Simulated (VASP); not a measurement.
A run of VASP 6.6.1:

The input INCAR:

```
PREC = Accurate
ENCUT = 400
EDIFF = 1E-8
ISMEAR = -1
SIGMA = 0.03
LREAL = F
LASPH = T
NELM = 120
ALGO = Normal
ISIF = 2
LWAVE = F
LCHARG = F
GGA = PE
LEFG = T
NBANDS = 11
GGA_COMPAT = F
```

File KPOINTS:

```
regular mesh
0
Gamma
  13 13 13
```

Contents of POSCAR:

```
Hf
1.0
    0.0000000000      2.1899963220      2.1899963220
    2.1899963220      0.0000000000      2.1899963220
    2.1899963220      2.1899963220      0.0000000000
Hf
1
Direct
    0.0000000000      0.0000000000      0.0000000000
```

Potentials or basis: VASP PAW PBE potentials, release 64 (Hf_pv).

Run with:

```sh
$ cat potpaw_PBE.64/Hf_pv/POTCAR > POTCAR
$ mpirun -np 1 vasp_std > vasp.out
```

Hardware: 1 thread of Intel Xeon 8259CL (shared host).

Task: How long does it take, and how much memory?

Result: It took 16 s on 1 thread of Intel Xeon 8259CL, on a shared host, peak memory 0.13 GiB. Counts: scf iterations 14, k points 84.
